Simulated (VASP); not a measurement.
# Be (P4_2/mnm) in VASP: further runs

Runs on Be. Level: PBE. Tasks: single point.

Program: VASP 6.6.1. These are calculated values, not measurements. Logs are shortened: lines on timing, memory, paths and dates and some standing lists are left out, and cuts for length are marked.

**1. The cell of the first run**

The structure is tetragonal, space group P4_2/mnm (No. 136). The conventional cell has a = 3.881 Å, b = 3.881 Å, c = 2.127 Å, α = 90.00°, β = 90.00°, γ = 90.00°. Be (site symmetry m2m) has 13 Be at 2.13 to 2.79 Å within 2.8 Å.

**2. Single point, PBE**

File INCAR:

```
PREC = Accurate
ENCUT = 600
EDIFF = 1E-6
ISMEAR = -1
SIGMA = 0.1
LREAL = False
LASPH = True
NELM = 120
ALGO = Normal
ISIF = 2
LWAVE = False
LCHARG = False
GGA = PE
NBANDS = 12
GGA_COMPAT = False
```

File KPOINTS:

```
regular mesh
0
Gamma
  8 8 14
```

File POSCAR:

```
Be
1.0
    3.8807407515      0.0000000000      0.0000000000
    0.0000000000      3.8807407515      0.0000000000
    0.0000000000      0.0000000000      2.1265402114
Be
4
Direct
    0.2974080000      0.2974080000      0.0000000000
    0.7025920000      0.7025920000      0.0000000000
    0.2025920000      0.7974080000      0.5000000000
    0.7974080000      0.2025920000      0.5000000000
```

Potentials or basis: VASP PAW PBE potentials, release 64 (Be).

Run with:

```bash
$ cat potpaw_PBE.64/Be/POTCAR > POTCAR
$ mpirun -np 1 vasp_std > vasp.out
```

OUTCAR:

```text
PREC = Accurate
   ENCUT = 600
   EDIFF = 1E-6
   ISMEAR = -1
   LREAL = False
   LASPH = True
   NELM = 120
   ISIF = 2
   GGA = PE

 ion  position               nearest neighbor table
   1  0.297  0.297  0.000-   2 2.22   3 2.24   4 2.24   3 2.24   4 2.24   3 2.24   3 2.24   4 2.24
                             4 2.24
   2  0.703  0.703  0.000-   1 2.22   3 2.24   4 2.24   3 2.24   4 2.24   4 2.24   4 2.24   3 2.24
                             3 2.24
   3  0.203  0.797  0.500-   4 2.22   2 2.24   1 2.24   1 2.24   2 2.24   1 2.24   1 2.24   2 2.24
                             2 2.24
   4  0.797  0.203  0.500-   3 2.22   2 2.24   1 2.24   1 2.24   2 2.24   2 2.24   2 2.24   1 2.24
                             1 2.24

  LATTYP: Found a simple tetragonal cell.
 ALAT       =     3.8807407515
 C/A-ratio  =     0.5479727577

  Lattice vectors:

 A1 = (   3.8807407515,   0.0000000000,   0.0000000000)
 A2 = (   0.0000000000,   3.8807407515,   0.0000000000)
 A3 = (   0.0000000000,   0.0000000000,   2.1265402114)

Analysis of symmetry for initial positions (statically):
=====================================================================
 Subroutine PRICEL returns:
 Original cell was already a primitive cell.

 Routine SETGRP: Setting up the symmetry group for a
 simple tetragonal supercell.

 Subroutine GETGRP returns: Found 16 space group operations
 (whereof  8 operations were pure point group operations)
 out of a pool of 16 trial point group operations.

The static configuration has the point symmetry D_2h.
 The point group associated with its full space group is D_4h.

Analysis of symmetry for dynamics (positions and initial velocities):
=====================================================================
 Subroutine PRICEL returns:
 Original cell was already a primitive cell.

 Routine SETGRP: Setting up the symmetry group for a
 simple tetragonal supercell.

 Subroutine GETGRP returns: Found 16 space group operations
 (whereof  8 operations were pure point group operations)
 out of a pool of 16 trial point group operations.

The dynamic configuration has the point symmetry D_2h.
 The point group associated with its full space group is D_4h.

 Subroutine INISYM returns: Found 16 space group operations
 (whereof  8 operations are pure point group operations),
 and found     1 'primitive' translations

----------------------------------------------------------------------------------------

                                     Primitive cell

  volume of cell :      32.0260

  direct lattice vectors                    reciprocal lattice vectors
[... 106 lines left out ...]
   ISMEAR =    -1;   SIGMA  =   0.10  broadening in eV -4-tet -1-fermi 0-gaus
   EFERMI_NEDOS =   21; number of points for ismear=-14 and -15
   IALGO  =     38    algorithm
   IMIX   =      4    mixing-type and parameters
     AMIX     =   0.40;   BMIX     =  1.00
     AMIX_MAG =   1.60;   BMIX_MAG =  1.00
  volume/ion in A,a.u.               =       8.01        54.03
  Fermi-wavevector in a.u.,A,eV,Ry     =   1.031028  1.948361 14.463253  1.063019
  Thomas-Fermi vector in A             =   2.165156
   LORBIT       =      0    0 simple, 1 ext, 2 COOP (PROOUT), +10 PAW based schemes
   GGA     = PE    functional components
   LHFCALC =     F    Hartree Fock is set to
   AEXX    =    0.0000 exact exchange contribution
   IVDW    =     0    specifies the selected vdW correction
   LEPSILON=     F    determine dielectric tensor
   LRPA    =     F    only Hartree local field effects (RPA)
 non-spin polarized calculation
  energy-cutoff  :      600.00
  volume of cell :       32.03
 maximum number of plane-waves:      1090
 NGX is ok and might be reduce to    32

 number of electron       8.0000000 magnetization

 Free energy of the ion-electron system (eV)
  ---------------------------------------------------
  ext. energy  EPLUGINS =         0.00000000
  ---------------------------------------------------
  free energy    TOTEN  =       -14.67509943 eV

  energy without entropy =      -14.66039122  energy(sigma->0) =      -14.66774533

 E-fermi :   6.5881     XC(G=0): -10.5586

 val. band max:        6.5031173623   @ k =   0.3750   0.0000   0.3571
 cond. band min:       6.5978647060   @ k =   0.2500   0.1250   0.2857
 fundamental gap:      0.0947473437
 Fermi energy:         6.5881265658

 k-point     1 :       0.0000    0.0000    0.0000
  band No.  band energies     occupation
      1      -4.3581      2.00000
      2       1.3799      2.00000
      3       1.9893      2.00000
      4       5.0130      2.00000
      5       5.0130      2.00000
      6      10.4201      0.00000
      7      10.4201      0.00000
      8      13.2343      0.00000
      9      16.2770      0.00000
     10      19.5846      0.00000
     11      25.1311      0.00000
     12      25.1448      0.00000
[... 331 lines left out ...]
 k-point    24 :       0.5000    0.1250    0.0714
  band No.  band energies     occupation
      1      -2.2776      2.00000
      2      -2.2776      2.00000
      3       2.9970      2.00000
      4       2.9970      2.00000
      5       8.4111      0.00000
      6       8.4111      0.00000
      7      14.5313      0.00000
      8      14.5313      0.00000
      9      19.8365      0.00000
     10      19.8365      0.00000
     11      21.2963      0.00000
     12      21.2963      0.00000

 [... further k-points ...]

------------------------ aborting loop because EDIFF is reached ----------------------------------------

  FORCE on cell =-STRESS in cart. coord.  units (eV):
  Direction    XX          YY          ZZ          XY          YZ          ZX
  --------------------------------------------------------------------------------------
  -------------------------------------------------------------------------------------
  Total       -1.7311937     -1.7311937      4.6359337      0.0000000      0.0000000      0.0000000
  in kB      -86.6070777    -86.6070777    231.9235942      0.0000000      0.0000000      0.0000000
  external PRESSURE =      19.5698129 kB  Pullay stress =       0.0000000 kB

 VOLUME and BASIS-vectors are now :
 -----------------------------------------------------------------------------
  energy-cutoff  :      600.00
  volume of cell :       32.03
      direct lattice vectors                 reciprocal lattice vectors
     3.880740751  0.000000000  0.000000000     0.257682763  0.000000000  0.000000000
     0.000000000  3.880740751  0.000000000     0.000000000  0.257682763  0.000000000
     0.000000000  0.000000000  2.126540211     0.000000000  0.000000000  0.470247397

 POSITION                                       TOTAL-FORCE (eV/Angst)
 -----------------------------------------------------------------------------------
      1.15416      1.15416      0.00000         0.196048      0.196048      0.000000
      2.72658      2.72658      0.00000        -0.196048     -0.196048      0.000000
      0.78621      3.09453      1.06327        -0.196048      0.196048      0.000000
      3.09453      0.78621      1.06327         0.196048     -0.196048      0.000000
 -----------------------------------------------------------------------------------
    total drift:                               -0.000000     -0.000000     -0.000000

  FREE ENERGIE OF THE ION-ELECTRON SYSTEM (eV)
  ---------------------------------------------------
  free  energy   TOTEN  =       -14.6750994318 eV

  energy  without entropy=      -14.6603912226  energy(sigma->0) =      -14.66774533
```

OSZICAR:

```text
N       E                     dE             d eps       ncg     rms          rms(c)
DAV:   1     0.227147529167E+01    0.22715E+01   -0.36042E+03  2880   0.622E+02
DAV:   2    -0.143836358796E+02   -0.16655E+02   -0.15950E+02  3780   0.110E+02
DAV:   3    -0.148140665480E+02   -0.43043E+00   -0.42499E+00  4032   0.118E+01
DAV:   4    -0.148156417741E+02   -0.15752E-02   -0.15741E-02  3492   0.769E-01
DAV:   5    -0.148156471161E+02   -0.53420E-05   -0.53417E-05  3848   0.406E-02    0.179E+00
DAV:   6    -0.147145902461E+02    0.10106E+00   -0.20108E-02  3448   0.128E+00    0.109E+00
DAV:   7    -0.146751372131E+02    0.39453E-01   -0.24194E-02  3460   0.131E+00    0.815E-02
DAV:   8    -0.146751001247E+02    0.37088E-04   -0.46619E-04  3628   0.124E-01    0.137E-02
DAV:   9    -0.146750986103E+02    0.15144E-05   -0.44891E-06  4116   0.132E-02    0.615E-03
DAV:  10    -0.146750994318E+02   -0.82153E-06   -0.79554E-07  2604   0.770E-03
   1 F= -.14675099E+02 E0= -.14667745E+02  d E =-.147082E-01
```

stdout:

```text
POSCAR found type information on POSCAR Be
 POSCAR found :  1 types and       4 ions
 scaLAPACK will be used
 LDA part: xc-table for (Slater+PW92), standard interpolation
 POSCAR, INCAR and KPOINTS ok, starting setup
 FFT: planning ... GRIDC
 FFT: planning ... GRID_SOFT
 FFT: planning ... GRID
 WAVECAR not read
 entering main loop
```

Run time: 50 s. Hardware: 1 thread of Intel Xeon 8259CL, shared host; peak memory 0.17 GiB.

What came out:

* Free energy: -14.6751 eV
* Pressure: 2.0 GPa
* Largest force: 0.277 eV/Å
* Band gap on the k mesh: zero (bands 4 and 5 overlap by 2.46 eV)

Forces in eV/Å, atoms in the order of the input:
```
Be   0.196  0.196  0.000
Be  -0.196 -0.196  0.000
Be  -0.196  0.196  0.000
Be   0.196 -0.196  0.000
```

Levels at points of the mesh, in eV from the Fermi level:
```tsv
k point	band 2	band 3	band 4	band 5	band 6	band 7
(0.00, 0.00, 0.00)	-5.21	-4.60	-1.58	-1.58	3.83	3.83
(0.50, 0.00, 0.00)	-9.11	-3.04	-3.04	0.82	0.82	7.82
(0.50, 0.50, 0.00)	-7.28	-7.20	-7.20	7.12	7.12	8.04
(0.00, 0.00, 0.50)	-4.89	0.89	0.89	2.66	2.66	3.47
(0.50, 0.00, 0.50)	-3.75	-2.61	-2.61	4.46	4.46	5.59
(0.50, 0.50, 0.50)	-3.17	-2.76	-2.76	2.74	2.74	2.77
```

Caveat: the stress differs along the axes, from -9 to 23 GPa.

**3. Single point, PBE**

File INCAR:

```
SYSTEM = Be
PREC = Accurate
ENCUT = 600
EDIFF = 1E-6
ISMEAR = -1
SIGMA = 0.1
LREAL = .FALSE.
LASPH = .TRUE.
NELM = 120
ALGO = Normal
ISIF = 2
LWAVE = .FALSE.
LCHARG = .FALSE.
GGA = PE
NBANDS = 12
GGA_COMPAT = .FALSE.
```

File KPOINTS:

```
regular mesh
0
G
  8 8 14
  0 0 0
```

File POSCAR:

```
Be
1.0
    3.8339802859      0.0000000000      0.0000000000
    0.0000000000      3.8339802859      0.0000000000
    0.0000000000      0.0000000000      2.1787284815
Be
4
Direct
    0.2974080000      0.2974080000      0.0000000000
    0.7025920000      0.7025920000      0.0000000000
    0.2025920000      0.7974080000      0.5000000000
    0.7974080000      0.2025920000      0.5000000000
```

Potentials or basis: VASP PAW PBE potentials, release 64 (Be).

Run with:

```bash
$ cat potpaw_PBE.64/Be/POTCAR > POTCAR
$ mpirun -np 1 vasp_std > vasp.out
```

It took 40 s on 1 thread of Intel Xeon 8259CL, shared host; peak memory 0.17 GiB.

It converged, with:

```
Free energy            : -14.7949 eV
Pressure               : 1.1 GPa
Largest force          : 0.205 eV/Å
Band gap on the k mesh : zero (bands 4 and 5 overlap by 2.32 eV)
```

Forces in eV/Å, atoms in the order of the input:
```
Be   0.145  0.145  0.000
Be  -0.145 -0.145  0.000
Be  -0.145  0.145  0.000
Be   0.145 -0.145  0.000
```

Stress tensor (GPa, compression positive):
```
-4.89  0.00  0.00
 0.00 -4.89  0.00
 0.00  0.00 12.96
```

Levels at points of the mesh, in eV from the Fermi level:
| k point | band 2 | band 3 | band 4 | band 5 | band 6 | band 7 |
| --- | --- | --- | --- | --- | --- | --- |
| (0.00, 0.00, 0.00) | -5.13 | -4.53 | -1.39 | -1.39 | 4.17 | 4.17 |
| (0.50, 0.00, 0.00) | -9.14 | -2.91 | -2.91 | 1.05 | 1.05 | 8.23 |
| (0.50, 0.50, 0.00) | -7.26 | -7.19 | -7.19 | 7.53 | 7.53 | 8.46 |
| (0.00, 0.00, 0.50) | -5.21 | 0.93 | 0.93 | 2.34 | 2.34 | 3.15 |
| (0.50, 0.00, 0.50) | -4.00 | -2.89 | -2.89 | 4.19 | 4.19 | 5.37 |
| (0.50, 0.50, 0.50) | -3.38 | -2.99 | -2.99 | 2.39 | 2.39 | 2.41 |

Caveat: the stress differs along the axes, from -5 to 13 GPa.

The gap in the log of VASP goes by the Fermi energy; the results here count the filled bands.